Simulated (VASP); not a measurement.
# GaAs2 (P-3m1) in VASP: a series of runs, part 2 of 2

VASP 6.6.1. Earlier steps stand in the parts before.

### 4 Single point, PBE (23.95 Å³/atom)

This run uses another cell than the first one, of 23.95 Å³/atom.

Contents of INCAR:

```
SYSTEM = GaAs2
PREC = Accurate
ENCUT = 520
EDIFF = 1E-6
ISMEAR = 0
SIGMA = 0.1
LREAL = .FALSE.
LASPH = .TRUE.
NELM = 100
ALGO = Normal
ISIF = 2
LWAVE = .FALSE.
LCHARG = .FALSE.
GGA = PE
NBANDS = 32
```

Contents of KPOINTS:

```
Automatic mesh
0
G
  12 12 4
  0 0 0
```

Contents of POSCAR:

```
GaAs2
1.0
    3.9104271921      0.0000000000      0.0000000000
   -1.9552135960      3.3865292880      0.0000000000
    0.0000000000      0.0000000000     10.8516023926
Ga As
2 4
Direct
    0.3333333333      0.6666666667      0.0865297963
    0.6666666667      0.3333333333      0.9134702037
    0.6666666667      0.3333333333      0.5597713149
    0.3333333333      0.6666666667      0.4402286851
    0.6666666667      0.3333333333      0.1729159429
    0.3333333333      0.6666666667      0.8270840571
```

Potentials or basis: VASP PAW PBE potentials, release 64 (Ga_d, As).

The run is started by

```bash
cat potpaw_PBE.64/Ga_d/POTCAR potpaw_PBE.64/As/POTCAR > POTCAR
mpirun -np 1 vasp_std > vasp.out
```

OUTCAR:

```text
SYSTEM = GaAs2
   PREC = Accurate
   ENCUT = 520
   EDIFF = 1E-6
   ISMEAR = 0
   LREAL = .FALSE.
   LASPH = .TRUE.
   NELM = 100
   ISIF = 2
   GGA = PE

 ion  position               nearest neighbor table
   1  0.333  0.667  0.087-   5 2.44   5 2.44   5 2.44   6 2.82
   2  0.667  0.333  0.913-   6 2.44   6 2.44   6 2.44   5 2.82
   3  0.667  0.333  0.560-   4 2.60   4 2.60   4 2.60
   4  0.333  0.667  0.440-   3 2.60   3 2.60   3 2.60
   5  0.667  0.333  0.173-   1 2.44   1 2.44   1 2.44   2 2.82
   6  0.333  0.667  0.827-   2 2.44   2 2.44   2 2.44   1 2.82

  LATTYP: Found a hexagonal cell.
 ALAT       =     3.9104271921
 C/A-ratio  =     2.7750426896

  Lattice vectors:

 A1 = (   3.9104271921,   0.0000000000,   0.0000000000)
 A2 = (  -1.9552135960,   3.3865292880,   0.0000000000)
 A3 = (   0.0000000000,   0.0000000000,  10.8516023926)

Analysis of symmetry for initial positions (statically):
=====================================================================
[... 176 lines left out ...]
  ---------------------------------------------------
  free energy    TOTEN  =       -24.67460779 eV

  energy without entropy =      -24.67239642  energy(sigma->0) =      -24.67350211

 E-fermi :   4.0271     XC(G=0):  -9.3746

 val. band max:        4.0103549494   @ k =   0.0000   0.4167   0.2500
 cond. band min:       4.0292298121   @ k =   0.0833   0.0833   0.5000
 fundamental gap:      0.0188748627
 Fermi energy:         4.0271035841

 k-point     1 :       0.0000    0.0000    0.0000
  band No.  band energies     occupation
      1     -11.4413      2.00000
      2     -11.3580      2.00000
      3     -11.3580      2.00000
      4     -11.3569      2.00000
      5     -11.3569      2.00000
      6     -11.2623      2.00000
[... 829 lines left out ...]
     31       8.3678      0.00000
     32       8.5435      0.00000

 [... further k-points ...]
[... 5 lines left out ...]
  --------------------------------------------------------------------------------------
  -------------------------------------------------------------------------------------
  Total        1.1588168      1.1588168      1.1316039      0.0000000      0.0000000      0.0000000
  in kB       12.9197002     12.9197002     12.6163032      0.0000000      0.0000000      0.0000000
  external PRESSURE =      12.8185679 kB  Pullay stress =       0.0000000 kB

 VOLUME and BASIS-vectors are now :
 -----------------------------------------------------------------------------
  energy-cutoff  :      520.00
  volume of cell :      143.71
      direct lattice vectors                 reciprocal lattice vectors
     3.910427192  0.000000000  0.000000000     0.255726536  0.147643784  0.000000000
    -1.955213596  3.386529288  0.000000000     0.000000000  0.295287569  0.000000000
     0.000000000  0.000000000 10.851602393     0.000000000  0.000000000  0.092152289

 POSITION                                       TOTAL-FORCE (eV/Angst)
 -----------------------------------------------------------------------------------
     -0.00000      2.25769      0.93899         0.000000     -0.000000     -0.007679
      1.95521      1.12884      9.91262        -0.000000     -0.000000      0.007679
      1.95521      1.12884      6.07442         0.000000     -0.000000      0.048044
     -0.00000      2.25769      4.77719        -0.000000      0.000000     -0.048044
      1.95521      1.12884      1.87642         0.000000     -0.000000      0.038602
     -0.00000      2.25769      8.97519         0.000000      0.000000     -0.038602
 -----------------------------------------------------------------------------------
    total drift:                               -0.000000      0.000000      0.000000

  FREE ENERGIE OF THE ION-ELECTRON SYSTEM (eV)
  ---------------------------------------------------
  free  energy   TOTEN  =       -24.6746077939 eV

  energy  without entropy=      -24.6723964220  energy(sigma->0) =      -24.67350211
```

Run time: 5.3 min. Hardware: 1 thread of Intel Xeon Platinum 8375C at 2.90GHz (Ice Lake), shared host; peak memory 0.43 GiB.

What came out:

```
Free energy            : -24.6746 eV
Pressure               : 1.3 GPa
Largest force          : 0.048 eV/Å
Band gap on the k mesh : zero (bands 23 and 24 overlap by 0.44 eV)
```

Forces in eV/Å, atoms in the order of the input:
```
Ga   0.000  0.000 -0.008
Ga   0.000  0.000  0.008
As   0.000  0.000  0.048
As   0.000  0.000 -0.048
As   0.000  0.000  0.039
As   0.000  0.000 -0.039
```

Caveat: semilocal functionals underestimate gaps, and a narrow one can read as zero; this functional lacks dispersion, which binds layers or chains, so the pressure and a relaxed spacing across them are unreliable.

### 5 Single point, PBE

This run uses another cell than the first one, of 25.48 Å³/atom.

Contents of INCAR:

```
SYSTEM = GaAs2
ALGO     = Normal         ! electronic algorithm
EDIFF    = 1E-6           ! SCF threshold, eV
ENCUT    = 520            ! plane-wave cutoff, eV
GGA      = PE             ! functional
ISIF     = 2              ! what is computed and relaxed
ISMEAR   = 0              ! smearing method
LASPH    = .TRUE.         ! aspherical terms in the spheres
LCHARG   = .FALSE.        ! write CHGCAR
LREAL    = .FALSE.        ! projectors in reciprocal space
LWAVE    = .FALSE.        ! write WAVECAR
NBANDS   = 32             ! bands
NELM     = 100            ! most SCF steps
PREC     = Accurate       ! precision mode
SIGMA    = 0.1            ! smearing width, eV
```

Contents of KPOINTS:

```
k-points
0
G
  12 12 4
  0 0 0
```

Contents of POSCAR:

```
GaAs2
1.0
    3.9307588737      0.0000000000      0.0000000000
   -1.9653794369      3.4041370408      0.0000000000
    0.0000000000      0.0000000000     11.4251423663
Ga As
2 4
Direct
    0.3333333333      0.6666666667      0.0830634905
    0.6666666667      0.3333333333      0.9169365095
    0.6666666667      0.3333333333      0.5569349254
    0.3333333333      0.6666666667      0.4430650746
    0.6666666667      0.3333333333      0.1637517369
    0.3333333333      0.6666666667      0.8362482631
```

The run is started by

```bash
cat potpaw_PBE.64/Ga_d/POTCAR potpaw_PBE.64/As/POTCAR > POTCAR
mpirun -np 1 vasp_std > vasp.out
```

It took 6.5 min on 1 thread of Intel Xeon Platinum 8375C at 2.90GHz (Ice Lake), shared host; peak memory 0.45 GiB.

Results (log left out):

```yaml
Free_energy: -24.7018 eV
Pressure: 0.2 GPa
Largest_force: 0.048 eV/Å
Band_gap_on_the_k_mesh: zero (bands 23 and 24 overlap by 0.32 eV)
```

Forces on the atoms (eV/Å):
```
Ga   0.000  0.000 -0.008
Ga   0.000  0.000  0.008
As   0.000  0.000  0.048
As   0.000  0.000 -0.048
As   0.000  0.000  0.037
As   0.000  0.000 -0.037
```

Levels at points of the mesh, in eV from the Fermi level:
| k point | band 20 | band 21 | band 22 | band 23 | band 24 | band 25 | band 26 | band 27 |
| --- | --- | --- | --- | --- | --- | --- | --- | --- |
| (0.00, 0.00, 0.00) | -1.22 | -0.86 | -0.38 | -0.31 | -0.31 | 0.38 | 1.81 | 1.81 |
| (0.50, 0.00, 0.00) | -2.82 | -2.11 | -1.93 | -1.64 | 0.18 | 0.70 | 1.53 | 2.14 |
| (0.00, 0.00, 0.50) | -1.24 | -0.55 | -0.47 | -0.29 | -0.29 | 0.54 | 1.72 | 1.80 |
| (0.50, 0.00, 0.50) | -2.87 | -2.50 | -1.64 | -1.62 | 0.49 | 0.55 | 1.37 | 1.83 |

Caveat: semilocal functionals underestimate gaps, and a narrow one can read as zero; this functional lacks dispersion, which binds layers or chains, so the pressure and a relaxed spacing across them are unreliable.

### 6 The runs side by side

```tsv
task	cell	k mesh	cutoff (eV)	smearing	gap on the mesh (eV)	pressure (GPa)	largest force (eV/Å)
single point	a = 3.959, b = 3.959, c = 11.060 Å, angles 90.0, 90.0, 120.0°, 6 atoms, atomic positions A	5 × 5 × 2	520	gaussian 0.2 eV	none	0.3	0.04
relaxation of cell and atoms	relaxed from a = 4.000, b = 4.000, c = 8.900 Å, angles 90.0, 90.0, 120.0°, 6 atoms, atomic positions B	5 × 5 × 2	600	gaussian 0.2 eV	none	0.2	0.08
single point	a = 3.910, b = 3.910, c = 10.852 Å, angles 90.0, 90.0, 120.0°, 6 atoms, atomic positions C	12 × 12 × 4	520	gaussian 0.1 eV	none	1.3	0.05
single point	a = 3.931, b = 3.931, c = 11.425 Å, angles 90.0, 90.0, 120.0°, 6 atoms, atomic positions D	12 × 12 × 4	520	gaussian 0.1 eV	none	0.2	0.05
```

Alike in all rows: level PBE; potentials or basis VASP PAW PBE potentials, release 64 (Ga_d, As); no spin polarisation.

Caveats: some runs use coarse meshes; semilocal functionals underestimate gaps, and a narrow one can read as zero; this functional lacks dispersion, which binds layers or chains, so the pressure and a relaxed spacing across them are unreliable; the volume moved by over 15 % at a fixed basis, so the end points are rough (at least some runs); the relaxation stopped at a loose force limit of 0.08 eV/Å, so its end isn't a converged minimum (at least some runs).

Total energies depend on the potentials used, so only differences within one code and one set of settings carry meaning.

The gap in the log of VASP goes by the Fermi energy; the results here count the filled bands.